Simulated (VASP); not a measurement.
Runs of VASP 6.6.1 on Ge. The structure is that of space group Im-3m (No. 229), or close to it. The cells are those of the table. This isn't the form of Ge at room conditions, which is diamond.

```csv
task,cell,cutoff (eV),gap on the mesh (eV),pressure (GPa)
electric field gradients,"a = 2.879 Å, angles 109.5°, 1 atom",520,none,3.0
relaxation of cell and atoms,"relaxed from a = 2.507 Å, angles 109.5°, 1 atom",600,none,0.0
single point,"a = 2.957 Å, angles 109.5°, 1 atom",520,none,(a)
electric field gradients,"a = 2.938 Å, angles 109.5°, 1 atom",520,none,-1.2
```

Alike in all rows: level PBE; potentials or basis VASP PAW PBE potentials, release 64 (Ge_d); no spin polarisation; k mesh 20 × 20 × 20; smearing fermi-dirac 0.03 eV.

Q: Fill in the values left out.

A: (a) -2.4.

Caveats: the cell stands under pressure (at least some runs).

A k mesh can miss the band edges, and the runs leave out spin-orbit coupling on Ge.

A gap of «none» marks levels without a gap at the run's occupations.

Run times: 4 timed runs behind this took 28 s to 2.9 min of wall time each, on one MPI rank of Intel Xeon Platinum 8488C (Sapphire Rapids). For example: PBE single point, 28 s; PBE cell relaxation, 2.9 min. Each time covers all that its run computed. The hosts were shared, so the times are rough.
